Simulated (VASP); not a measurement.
Wanted: the native input for a VASP 6.6.1 run.

| Item | Value |
| --- | --- |
| Task | single point |
| Functional | PBEsol |
| Potentials or basis | VASP PAW PBE potentials, release 64 (Cd, Te) |
| Cutoff | 520 eV |
| k mesh | 2 × 2 × 2 |
| Occupations | fermi-dirac, width 0.05 eV |
| Spin | no spin polarisation |
| Dipole correction | no |
| Further INCAR settings | LREAL = Auto; ALGO = Normal; EDIFF = 1e-06; NBANDS = 86 |

The structure of CdTe lies in POSCAR:

```
CdTe
1.0
    0.0017023125      6.5025016240      6.5034045706
    6.5015026972      0.0021482998      6.5029388906
    6.5020877221      6.5026149032      0.0015470013
Cd Te
8 8
Direct
   -0.0010935773      0.0001869377      0.0004201652
   -0.0021401850      0.0007279790      0.5002109162
   -0.0019020042      0.5008432299      0.0003916615
   -0.0017979173      0.4999889090      0.5014068931
    0.4984633254      0.0005521173      0.0013256462
    0.4984142232      0.0006022572      0.5012518896
    0.4976963895      0.5002309939      0.0012579709
    0.4983813927      0.5011229798      0.5005687201
    0.1233721128      0.1256794132      0.1253955410
    0.1233755925      0.1251356832      0.6256035078
    0.1229389925      0.6252138149      0.1261928090
    0.1233370899      0.6256590947      0.6255234177
    0.6235923598      0.1252862908      0.1261262276
    0.6230264859      0.1258913732      0.6260949066
    0.6231206912      0.6255405091      0.1257119533
    0.6232354354      0.6255038934      0.6261358234
```

One way to write it, as run:

INCAR

```
SYSTEM = CdTe
ALGO = Normal ; EDIFF = 1E-6
ENCUT = 520 ; GGA = PS
ISIF = 2 ; ISMEAR = -1
LASPH = .True. ; LCHARG = .True.
LELF = .True. ; LREAL = Auto
LVHAR = .True. ; LWAVE = .False.
NBANDS = 86 ; NELM = 80
PREC = Accurate ; SIGMA = 0.05
```

KPOINTS

```
k-points
0
Gamma
  2 2 2
  0 0 0
```

Potentials or basis: VASP PAW PBE potentials, release 64 (Cd, Te).

Launch:

```console
$ cat potpaw_PBE.64/Cd/POTCAR potpaw_PBE.64/Te/POTCAR > POTCAR
$ mpirun -np 1 vasp_std > vasp.out
```

Results of the run:

* Pressure: 0.1 GPa
* Largest force: 0.011 eV/Å
* Band gap on the k mesh: 0.62 eV

Caveat: the PAW data sets were made with another functional, which shifts forces and pressure a little; spin-orbit coupling is left out, which moves the levels of the heavy elements.

It took 6.4 min on 1 thread of Intel(R) Xeon(R) 6975P-C (Granite Rapids), with other jobs on the host, peak memory 0.79 GiB.
